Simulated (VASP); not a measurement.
Runs of VASP 6.6.1 on FeCo. The structure is that of space group Pm-3m (No. 221), or close to it. The cells are those of the table. 

| task | cell | k mesh | gap on the mesh (eV) | pressure (GPa) | moment (μB) |
| --- | --- | --- | --- | --- | --- |
| single point | a = 2.838 Å, 2 atoms | 14 × 14 × 14 | none | -0.5 | 4.80 |
| single point | a = 2.857 Å, 2 atoms | 6 × 6 × 6 | none | (a) | 4.86 |
| relaxation of cell and atoms | relaxed from a = 2.857 Å, 2 atoms | 14 × 14 × 14 | none | 0.0 | 4.80 |
| single point | a = 2.780 Å, 2 atoms | 14 × 14 × 14 | none | 13.7 | 4.73 |
| single point | a = 2.810 Å, 2 atoms | 14 × 14 × 14 | none | (b) | 4.77 |

Alike in all rows: level r2SCAN; potentials or basis VASP PAW PBE potentials, release 64 (Fe, Co); spin collinear, ferromagnetic start; cutoff (eV) 660; smearing gaussian 0.1 eV.

Task: Fill in the values left out.

Result: (a) -4.1; (b) 6.1.

Caveats: some runs use coarse meshes; the PAW data sets were made with another functional, which shifts forces and pressure a little; the cell stands under pressure (at least some runs).

A gap of «none» marks levels without a gap at the run's occupations.

Wall-clock times with 2 atoms in the input: r2SCAN single point (4 runs), 60 s to 6 min each on one MPI rank of Intel Xeon Platinum 8259CL (Skylake/Cascade Lake); r2SCAN cell relaxation, 17 min on one MPI rank of AMD EPYC 7R13 (Zen 3). Launch command: `mpirun -np 1 vasp_std > vasp.out`. This isn't a like-for-like benchmark. The hosts were shared, so the times are rough.
